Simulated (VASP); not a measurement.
# AlGa3Sb2: single point with PBE

Crystal: AlGa3Sb2.

```xyz
6
Lattice="5.2248 0.0000 0.0000 -2.6124 4.5248 0.0000 0.0000 0.0000 9.2064" Properties=species:S:1:pos:R:3 pbc="T T T"
Al    0.0000    0.0000    4.6032
Ga    2.0197    0.0000    0.0000
Ga   -1.0099    1.7491    0.0000
Ga    1.6025    2.7757    0.0000
Sb    0.0000    0.0000    7.3053
Sb    0.0000    0.0000    1.9011
```

The cell was generated, and may not be a known phase.

* Program: VASP 6.6.1
* Task: single point
* Functional: PBE
* Potentials or basis: VASP PAW PBE potentials, release 64 (Al, Ga_d, Sb)
* Cutoff: 500 eV
* k mesh: 5 × 5 × 2
* Occupations: gaussian, width 0.2 eV
* Spin: no spin polarisation

| Item | Value |
| --- | --- |
| Pressure | 0.3 GPa |
| Largest force | 0.063 eV/Å |
| Band gap on the k mesh | zero (bands 26 and 27 overlap by 1.47 eV) |

Forces in eV/Å, atoms in the order of the input:
```
Al   0.000  0.000  0.000
Ga   0.063  0.000  0.000
Ga  -0.032  0.055  0.000
Ga  -0.032 -0.055  0.000
Sb   0.000  0.000 -0.019
Sb   0.000  0.000  0.019
```

Stress tensor (GPa, compression positive):
```
0.20 0.00 0.00
0.00 0.20 0.00
0.00 0.00 0.47
```

Levels at points of the mesh, in eV from the Fermi level:
| k point | band 24 | band 25 | band 26 | band 27 | band 28 | band 29 |
| --- | --- | --- | --- | --- | --- | --- |
| (0.00, 0.00, 0.00) | -1.58 | -1.54 | -0.85 | -0.85 | -0.48 | 1.10 |
| (0.00, 0.00, 0.50) | -1.56 | -1.54 | -1.06 | -1.06 | 0.14 | 2.13 |

Wall time 68 s on 1 thread of Intel Xeon 8481C, on a shared host, peak memory 0.35 GiB.

Caveat: spin-orbit coupling is left out, which moves the levels of the heavy elements.
